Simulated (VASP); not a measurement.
A run of VASP 6.6.1:

File INCAR:

```
SYSTEM = Rh
PREC = Accurate
ENCUT = 520
EDIFF = 1E-6
ISMEAR = 0
SIGMA = 0.15
LREAL = .FALSE.
LASPH = .TRUE.
NELM = 80
ALGO = Normal
ISIF = 2
LWAVE = .FALSE.
LCHARG = .FALSE.
GGA = PS
NBANDS = 38
```

Contents of KPOINTS:

```
Automatic mesh
0
G
  18 18 6
  0 0 0
```

The input POSCAR:

```
Rh
1.0
    2.6755648908      0.0000000000      0.0000000000
   -1.3377824454      2.3171071649      0.0000000000
    0.0000000000      0.0000000000      8.7275109659
Rh
4
Direct
    0.0000000000      0.0000000000      0.0000000000
    0.3333333333      0.6666666667      0.2500000000
    0.0000000000      0.0000000000      0.5000000000
    0.6666666667      0.3333333333      0.7500000000
```

Potentials or basis: VASP PAW PBE potentials, release 64 (Rh_pv).

Command:

```sh
$ cat potpaw_PBE.64/Rh_pv/POTCAR > POTCAR
$ mpirun -np 1 vasp_std > vasp.out
```

Hardware: 1 thread of Intel(R) Xeon(R) 6975P-C (Granite Rapids), with other jobs on the host.

**Question.** How long does it take, and how much memory?

**Answer.** Wall time 2.1 min on 1 thread of Intel(R) Xeon(R) 6975P-C (Granite Rapids), with other jobs on the host, peak memory 0.32 GiB. Counts: scf iterations 14, k points 148.
